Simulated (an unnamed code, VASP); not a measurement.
Cu2Ge: VASP beside the unnamed code

```
Cu Ge
1.0
     3.99272    0.00000    0.00000
    -1.99636    3.45779    0.00000
     0.00000    0.00000    7.48385
Cu Ge
4 2
Direct
  0.00000 0.00000 0.61591
  0.00000 0.00000 0.38409
  0.00000 0.00000 0.13649
  0.00000 0.00000 0.86351
  0.33333 0.66667 0.50000
  0.66667 0.33333 0.50000
```

Alike in both runs: task relaxation of cell and atoms; functional PBE; k mesh 6 × 6 × 2; occupations gaussian, width 0.1 eV; no spin polarisation.

```csv
,VASP,unnamed code
version,VASP 6.6.1,unnamed code
potentials or method,"VASP PAW PBE potentials, release 64 (Cu, Ge_d), cutoff 600 eV","scalar-relativistic, plane waves, PAW"
valence electrons in the cell,72,104
```

|  | VASP | unnamed code | unnamed code less VASP |
| --- | --- | --- | --- |
| gap on the k mesh at the Fermi level, each at its own relaxed structure (eV) | none | none | - |
| relaxed volume (Å³/atom) | 25.46 | 25.50 | +0.042 |
| relaxed cell length with the largest relative difference (Å) | 4.325 | 4.331 | +0.0058 |

A gap of «none» marks a metal or a gap that the smearing closes. VASP's potentials hold 72 valence electrons a cell and the unnamed code's 104, so a difference there can come from the potentials and not from the codes.

The k mesh is coarse, so the values compare programs but aren't converged. Noted on VASP's run: the volume moved by over 15 %.

Cost of the runs:

|  | VASP | unnamed code |
| --- | --- | --- |
| wall time | not given | 57 s |
| run on | 1 core | 1 thread |
| processor | AMD EPYC 7R13 | Intel Xeon Platinum 8488C (Sapphire Rapids) |
| launch command | `mpirun -np 1 vasp_std > vasp.out` | `dft run input.yaml --threads 1 --pin off --max-ram 2560MiB --backend cpu --events-out ev --progress --plain --runs-dir out` |

Each time is that of a single run on a host shared with other jobs, which can slow it. The unnamed code's time covers its whole relaxation, of 11 steps. The unnamed code was a development build.
